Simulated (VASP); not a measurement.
A run of VASP 6.6.1:

INCAR

```
  PREC = Accurate
  ENCUT = 520
  EDIFF = 1E-6
  ISMEAR = 0
  SIGMA = 0.1
  LREAL = F
  LASPH = T
  NELM = 150
  ALGO = Fast
  ISIF = 2
  LWAVE = F
  LCHARG = F
  ISPIN = 2
  MAGMOM = 1.86 1.86
  LORBIT = 11
  LMAXMIX = 4
  GGA = PS
  NBANDS = 20
```

Contents of KPOINTS:

```
regular mesh
0
Gamma
  21 21 10
```

Contents of POSCAR:

```
Co
1.0
    2.4559237007      0.0000000000      0.0000000000
   -1.2279618503      2.1268923146      0.0000000000
    0.0000000000      0.0000000000      3.9680105249
Co
2
Direct
    0.3333333333      0.6666666667      0.2500000000
    0.6666666667      0.3333333333      0.7500000000
```

Potentials or basis: VASP PAW PBE potentials, release 64 (Co).

Run with:

```bash
$ cat potpaw_PBE.64/Co/POTCAR > POTCAR
$ mpirun -np 1 vasp_std > vasp.out
```

Hardware: 1 thread of Intel(R) Xeon(R) Processor (Emerald Rapids) (shared host).

How long does it take, and how much memory?

Run time: 2.7 min on 1 thread of Intel(R) Xeon(R) Processor (Emerald Rapids) (shared host), peak memory 0.27 GiB. Counts: scf iterations 15, k points 288.
